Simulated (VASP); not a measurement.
# GaN (R3m) in VASP: further runs

GaN is run at these levels: r2SCAN; tasks: single point.

Everything below comes from runs of VASP 6.6.1. Logs are shortened: lines on timing, memory, paths and dates and some standing lists are left out, and cuts for length are marked.

### 1 The cell of the first run

Symmetry: R3m, No. 160, trigonal system. The conventional cell has a = 3.572 Å, b = 3.572 Å, c = 6.213 Å, α = 90.00°, β = 90.00°, γ = 120.00°. Ga (site symmetry 3m) has 1 N at 1.55 Å within 2.1 Å. Within 2.1 Å of N (site symmetry 3m) lie 1 Ga at 1.55 Å.

### 2 Single point, r2SCAN

The input, POSCAR:

```
GaN
1.0
   -0.4883654917      2.0376629136      2.0376629136
    2.0376629136     -0.4883654917      2.0376629136
    2.0376629136      2.0376629136     -0.4883654917
Ga N
1 1
Direct
    0.0000000000      0.0000000000      0.0000000000
    0.7500000000      0.7500000000      0.7500000000
```

The input, INCAR.step1:

```
PREC = Accurate
ENCUT = 520
ISMEAR = 0
SIGMA = 0.05
LREAL = F
LASPH = T
NELM = 80
NBANDS = 16
GGA = PE
ALGO = Normal
EDIFF = 1E-4
LWAVE = T
LCHARG = F
```

The input, INCAR.step2:

```
PREC = Accurate
ENCUT = 520
EDIFF = 1E-6
ISMEAR = 0
SIGMA = 0.05
LREAL = F
LASPH = T
NELM = 80
ALGO = Normal
ISIF = 2
LWAVE = F
LCHARG = T
METAGGA = R2SCAN
LMIXTAU = T
LELF = T
LVHAR = T
NBANDS = 16
ISTART = 1
```

The input, KPOINTS:

```
Automatic mesh
0
Gamma
  12 12 12
```

Potentials or basis: VASP PAW PBE potentials, release 64 (Ga_d, N).

Launch:

```bash
$ cat potpaw_PBE.64/Ga_d/POTCAR potpaw_PBE.64/N/POTCAR > POTCAR
$ cp INCAR.step1 INCAR
$ mpirun -np 1 vasp_std > vasp.out
$ cp INCAR.step2 INCAR
$ mpirun -np 1 vasp_std > vasp.out
```

OUTCAR:

```text
PREC = Accurate
   ENCUT = 520
   EDIFF = 1E-6
   ISMEAR = 0
   LREAL = F
   LASPH = T
   NELM = 80
   ISIF = 2
   METAGGA = R2SCAN
   ISTART = 1

 ion  position               nearest neighbor table
   1  0.000  0.000  0.000-   2 1.55   2 2.13   2 2.13   2 2.13
   2  0.750  0.750  0.750-   1 1.55   1 2.13   1 2.13   1 2.13

  LATTYP: Found a trigonal (rhomboedric) cell.
 ALAT       =     2.9227796962
 COS(alpha) =     0.2530624440

  Lattice vectors:

 A1 = (  -0.4883654917,   2.0376629136,   2.0376629136)
 A2 = (   2.0376629136,  -0.4883654917,   2.0376629136)
 A3 = (   2.0376629136,   2.0376629136,  -0.4883654917)

Analysis of symmetry for initial positions (statically):
=====================================================================
 Subroutine PRICEL returns:
 Original cell was already a primitive cell.

 Routine SETGRP: Setting up the symmetry group for a
 trigonal (rhombohedral) supercell.

 Subroutine GETGRP returns: Found  6 space group operations
 (whereof  6 operations were pure point group operations)
 out of a pool of 12 trial point group operations.

The static configuration has the point symmetry C_3v.

Analysis of symmetry for dynamics (positions and initial velocities):
=====================================================================
 Subroutine PRICEL returns:
 Original cell was already a primitive cell.

 Routine SETGRP: Setting up the symmetry group for a
 trigonal (rhombohedral) supercell.

 Subroutine GETGRP returns: Found  6 space group operations
 (whereof  6 operations were pure point group operations)
 out of a pool of 12 trial point group operations.

The dynamic configuration has the point symmetry C_3v.

 Subroutine INISYM returns: Found  6 space group operations
 (whereof  6 operations are pure point group operations),
 and found     1 'primitive' translations

----------------------------------------------------------------------------------------

                                     Primitive cell

  volume of cell :      22.8877

  direct lattice vectors                    reciprocal lattice vectors
    -0.488365492  2.037662914  2.037662914    -0.170989717  0.224888650  0.224888650
     2.037662914 -0.488365492  2.037662914     0.224888650 -0.170989717  0.224888650
     2.037662914  2.037662914 -0.488365492     0.224888650  0.224888650 -0.170989717

  length of vectors
     2.922779696  2.922779696  2.922779696     0.361091807  0.361091807  0.361091807

  position of ions in fractional coordinates (direct lattice)
     0.000000000  0.000000000  0.000000000
     0.750000000  0.750000000  0.750000000

  ion indices of the primitive-cell ions
   primitive index   ion index
                 1           1
                 2           2

----------------------------------------------------------------------------------------

 KPOINTS: Automatic mesh

Automatic generation of k-mesh.
 Grid dimensions read from file:
 generate k-points for:   12   12   12

 Generating k-lattice:

  Cartesian coordinates                     Fractional coordinates (reciprocal lattice)
    -0.014249143  0.018740721  0.018740721     0.083333333  0.000000000  0.000000000
     0.018740721 -0.014249143  0.018740721     0.000000000  0.083333333  0.000000000
     0.018740721  0.018740721 -0.014249143     0.000000000  0.000000000  0.083333333

  Length of vectors
     0.030090984  0.030090984  0.030090984

  Shift w.r.t. Gamma in fractional coordinates (k-lattice)
     0.000000000  0.000000000  0.000000000

 Subroutine IBZKPT returns following result:
 ===========================================

 Found    189 irreducible k-points:

 Following reciprocal coordinates:
            Coordinates               Weight
  0.000000  0.000000  0.000000      1.000000
  0.083333  0.000000  0.000000      6.000000
  0.166667  0.000000  0.000000      6.000000
  0.250000 -0.000000 -0.000000      6.000000
  0.333333 -0.000000 -0.000000      6.000000
  0.416667 -0.000000 -0.000000      6.000000
[... 16 lines left out ...]
  0.500000  0.166667 -0.000000     12.000000
 -0.416667  0.166667 -0.000000     12.000000
 [... further k-points ...]
   k-points           NKPTS =    189   k-points in BZ     NKDIM =    189   number of bands    NBANDS=     16
   number of dos      NEDOS =    301   number of ions     NIONS =      2
   total plane-waves  NPLWV =  13824
   dimension x,y,z NGX =    24 NGY =   24 NGZ =   24
   dimension x,y,z NGXF=    48 NGYF=   48 NGZF=   48
   ions per type =               1   1
   NGX,Y,Z   is equivalent  to a cutoff of  13.65, 13.65, 13.65 a.u.
   NGXF,Y,Z  is equivalent  to a cutoff of  27.30, 27.30, 27.30 a.u.
 SYSTEM =  unknown system
   PREC   = accura    normal or accurate (medium, high low for compatibility)
   ISTART =      1    job   : 0-new  1-cont  2-samecut
   ICHARG =      0    charge: 1-file 2-atom 10-const
   ISPIN  =      1    spin polarized calculation?
   LNONCOLLINEAR =      F non collinear calculations
   LSORBIT =      F    spin-orbit coupling
   LASPH  =      T    aspherical Exc in radial PAW
   ENCUT  =  520.0 eV  38.22 Ry    6.18 a.u.   5.43  5.43  5.43*2*pi/ulx,y,z
   NELM   =     80;   NELMIN=  2; NELMDL=  0     # of ELM steps
   EDIFF  = 0.1E-05   stopping-criterion for ELM
   LREAL  =      F    real-space projection
   EDIFFG = 0.1E-04   stopping-criterion for IOM
   NSW    =      0    number of steps for IOM
   IBRION =     -1    ionic relax: 0-MD 1-quasi-New 2-CG
   NFREE  =      0    steps in history (QN), initial steepest desc. (CG)
   ISIF   =      2    stress and relaxation
   ISYM   =      2    0-nonsym 1-usesym 2-fastsym
   POTIM  = 0.5000    time-step for ionic-motion
   TEBEG  =    0.0;   TEEND  =   0.0 temperature during run
   PSTRESS=    0.0 pullay stress
   NELECT =      18.0000    total number of electrons
   NUPDOWN=      -1.0000    fix difference up-down
   EMIN   =  10.00;   EMAX   =-10.00  energy-range for DOS
   EFERMI =   0.00;   METHOD = LEGACY
   ISMEAR =     0;   SIGMA  =   0.05  broadening in eV -4-tet -1-fermi 0-gaus
   EFERMI_NEDOS =   21; number of points for ismear=-14 and -15
   IALGO  =     38    algorithm
   IMIX   =      4    mixing-type and parameters
     AMIX     =   0.40;   BMIX     =  1.00
     AMIX_MAG =   1.60;   BMIX_MAG =  1.00
  volume/ion in A,a.u.               =      11.44        77.23
  Fermi-wavevector in a.u.,A,eV,Ry     =   1.511117  2.855596 31.068543  2.283473
  Thomas-Fermi vector in A             =   2.621216
   LORBIT       =      0    0 simple, 1 ext, 2 COOP (PROOUT), +10 PAW based schemes
   METAGGA = R2SCAN    functional components
   LHFCALC =     F    Hartree Fock is set to
   AEXX    =    0.0000 exact exchange contribution
   IVDW    =     0    specifies the selected vdW correction
   LEPSILON=     F    determine dielectric tensor
   LRPA    =     F    only Hartree local field effects (RPA)
 non-spin polarized calculation
 Gauss-broadening in eV      SIGMA  =   0.05
  energy-cutoff  :      520.00
  volume of cell :       22.89
 maximum number of plane-waves:       637
 NGX is ok and might be reduce to    24
   NGX = 11   NGY = 11   NGZ = 11

 number of electron      17.9999990 magnetization

 Free energy of the ion-electron system (eV)
  ---------------------------------------------------
  ext. energy  EPLUGINS =         0.00000000
  ---------------------------------------------------
  free energy    TOTEN  =       -19.11280458 eV

  energy without entropy =      -19.11280458  energy(sigma->0) =      -19.11280458

 E-fermi :   5.4157     XC(G=0): -12.5730

 val. band max:        5.1925356072   @ k =   0.0000   0.0000   0.0000
 cond. band min:       5.8758104298   @ k =   0.0000   0.0000   0.0000
 fundamental gap:      0.6832748227
 Fermi energy:         5.4156996394

 k-point     1 :       0.0000    0.0000    0.0000
  band No.  band energies     occupation
      1     -12.5906      2.00000
      2      -9.2760      2.00000
      3      -9.2760      2.00000
      4      -8.9039      2.00000
      5      -8.7287      2.00000
      6      -8.7287      2.00000
[... 8 lines left out ...]
     15      24.0256      0.00000
     16      25.7173      0.00000

 k-point     2 :       0.0833    0.0000    0.0000
  band No.  band energies     occupation
      1     -12.5404      2.00000
      2      -9.2734      2.00000
      3      -9.2540      2.00000
      4      -8.8853      2.00000
      5      -8.7325      2.00000
      6      -8.7152      2.00000
[... 8 lines left out ...]
     15      23.7964      0.00000
     16      26.3841      0.00000

 k-point     3 :       0.1667    0.0000    0.0000
  band No.  band energies     occupation
      1     -12.4051      2.00000
      2      -9.2671      2.00000
      3      -9.1935      2.00000
      4      -8.8453      2.00000
      5      -8.7420      2.00000
      6      -8.6467      2.00000
[... 8 lines left out ...]
     15      23.5718      0.00000
     16      26.6097      0.00000

 k-point     4 :       0.2500   -0.0000   -0.0000
  band No.  band energies     occupation
      1     -12.2270      2.00000
      2      -9.2600      2.00000
      3      -9.1141      2.00000
      4      -8.8198      2.00000
      5      -8.7532      2.00000
      6      -8.4552      2.00000
[... 8 lines left out ...]
     15      23.6552      0.00000
     16      25.9786      0.00000

 k-point     5 :       0.3333   -0.0000   -0.0000
  band No.  band energies     occupation
      1     -12.0604      2.00000
      2      -9.2550      2.00000
      3      -9.0432      2.00000
      4      -8.8091      2.00000
      5      -8.7621      2.00000
      6      -8.1278      2.00000
[... 8 lines left out ...]
     15      24.0057      0.00000
     16      25.2583      0.00000

 k-point     6 :       0.4167   -0.0000   -0.0000
  band No.  band energies     occupation
      1     -11.9479      2.00000
      2      -9.2528      2.00000
      3      -8.9975      2.00000
      4      -8.8032      2.00000
      5      -8.7670      2.00000
      6      -7.7624      2.00000
[... 8 lines left out ...]
     15      24.1742      0.00000
     16      24.6660      0.00000

 k-point     7 :       0.5000   -0.0000   -0.0000
  band No.  band energies     occupation
      1     -11.9091      2.00000
      2      -9.2523      2.00000
      3      -8.9821      2.00000
      4      -8.8008      2.00000
      5      -8.7685      2.00000
      6      -7.5873      2.00000
[... 8 lines left out ...]
     15      24.1983      0.00000
     16      24.3986      0.00000

 k-point     8 :       0.0833    0.0833    0.0000
  band No.  band energies     occupation
      1     -12.5048      2.00000
      2      -9.2617      2.00000
      3      -9.2420      2.00000
      4      -8.8777      2.00000
      5      -8.7315      2.00000
      6      -8.7211      2.00000
[... 8 lines left out ...]
     15      24.2277      0.00000
     16      25.9226      0.00000

 k-point     9 :       0.1667    0.0833   -0.0000
  band No.  band energies     occupation
      1     -12.3834      2.00000
      2      -9.2517      2.00000
      3      -9.1845      2.00000
      4      -8.8510      2.00000
      5      -8.7417      2.00000
      6      -8.6643      2.00000
[... 8 lines left out ...]
     15      24.3344      0.00000
     16      25.5915      0.00000
[... 172 lines left out ...]
 k-point    19 :       0.1667    0.1667   -0.0000
  band No.  band energies     occupation
      1     -12.2825      2.00000
      2      -9.2217      2.00000
      3      -9.1460      2.00000
      4      -8.8613      2.00000
      5      -8.7387      2.00000
      6      -8.6047      2.00000
[... 8 lines left out ...]
     15      24.9074      0.00000
     16      25.3858      0.00000

 k-point    20 :       0.2500    0.1667   -0.0000
  band No.  band energies     occupation
      1     -12.1354      2.00000
      2      -9.2052      2.00000
      3      -9.0713      2.00000
      4      -8.8668      2.00000
      5      -8.7470      2.00000
      6      -8.4288      2.00000
[... 8 lines left out ...]
     15      24.7435      0.00000
     16      25.5800      0.00000

 k-point    21 :       0.3333    0.1667   -0.0000
  band No.  band energies     occupation
      1     -11.9893      2.00000
      2      -9.1989      2.00000
      3      -8.9982      2.00000
      4      -8.8639      2.00000
      5      -8.7579      2.00000
      6      -8.1185      2.00000
[... 8 lines left out ...]
     15      24.4845      0.00000
     16      25.6971      0.00000

 k-point    22 :       0.4167    0.1667   -0.0000
  band No.  band energies     occupation
      1     -11.8837      2.00000
      2      -9.1982      2.00000
      3      -8.9538      2.00000
      4      -8.8524      2.00000
      5      -8.7673      2.00000
      6      -7.7266      2.00000
[... 8 lines left out ...]
     15      24.1584      0.00000
     16      26.1692      0.00000

 k-point    23 :       0.5000    0.1667   -0.0000
  band No.  band energies     occupation
      1     -11.8377      2.00000
      2      -9.1995      2.00000
      3      -8.9430      2.00000
      4      -8.8393      2.00000
      5      -8.7737      2.00000
      6      -7.4330      2.00000
[... 8 lines left out ...]
     15      23.8532      0.00000
     16      26.7417      0.00000

 k-point    24 :      -0.4167    0.1667   -0.0000
  band No.  band energies     occupation
      1     -11.8552      2.00000
      2      -9.2008      2.00000
      3      -8.9623      2.00000
      4      -8.8364      2.00000
      5      -8.7735      2.00000
      6      -7.4512      2.00000
[... 8 lines left out ...]
     15      23.5950      0.00000
     16      27.1323      0.00000

 [... further k-points ...]
[... 5 lines left out ...]
  --------------------------------------------------------------------------------------
  -------------------------------------------------------------------------------------
  Total        5.7004208      5.7004208      5.7004208      9.0877292      9.0877292      9.0877292
  in kB      399.0381925    399.0381925    399.0381925    636.1549698    636.1549698    636.1549698
  external PRESSURE =     399.0381925 kB  Pullay stress =       0.0000000 kB

 VOLUME and BASIS-vectors are now :
 -----------------------------------------------------------------------------
  energy-cutoff  :      520.00
  volume of cell :       22.89
      direct lattice vectors                 reciprocal lattice vectors
    -0.488365492  2.037662914  2.037662914    -0.170989717  0.224888650  0.224888650
     2.037662914 -0.488365492  2.037662914     0.224888650 -0.170989717  0.224888650
     2.037662914  2.037662914 -0.488365492     0.224888650  0.224888650 -0.170989717

 POSITION                                       TOTAL-FORCE (eV/Angst)
 -----------------------------------------------------------------------------------
      0.00000      0.00000      0.00000         6.951239      6.951239      6.951239
      2.69022      2.69022      2.69022        -6.951239     -6.951239     -6.951239
 -----------------------------------------------------------------------------------
    total drift:                               -0.005961     -0.005961     -0.005960

  FREE ENERGIE OF THE ION-ELECTRON SYSTEM (eV)
  ---------------------------------------------------
  free  energy   TOTEN  =       -19.1128045807 eV

  energy  without entropy=      -19.1128045807  energy(sigma->0) =      -19.11280458
```

It took 1.7 min on 1 thread of Intel Xeon Platinum 8559C (Emerald Rapids), shared host; peak memory 0.19 GiB.

What came out:

```yaml
Free_energy: -19.1128 eV
Pressure: 39.9 GPa
Largest_force: 12.040 eV/Å
Band_gap_on_the_k_mesh: 0.68 eV, direct
```

Forces on the atoms (eV/Å):
```
Ga   6.951  6.951  6.951
N   -6.951 -6.951 -6.951
```

Stress tensor (GPa, compression positive):
```
39.90 63.62 63.62
63.62 39.90 63.62
63.62 63.62 39.90
```

Levels at points of the mesh, in eV from the valence-band top:
```
           k point  band 5  band 6  band 7  band 8  band 9  band 10  band 11  band 12  band 13  band 14
(0.00, 0.00, 0.00)  -13.92  -13.92   -0.29   -0.29    0.00     0.68     8.69     8.69    16.85    18.83
(0.50, 0.00, 0.00)  -13.96  -12.78   -7.42   -0.43   -0.34     4.83     8.09    10.43    16.52    16.84
(0.50, 0.50, 0.00)  -13.85  -11.93   -6.08   -4.34   -0.97     2.44     8.80    11.72    12.88    17.43
(0.50, 0.50, 0.50)  -13.86  -11.19   -6.09   -2.67   -2.67     2.89     7.81     7.81     9.40    16.21
```

Caveat: the PAW data sets were made with another functional, which shifts forces and pressure a little.

[end of part 1 of 2]
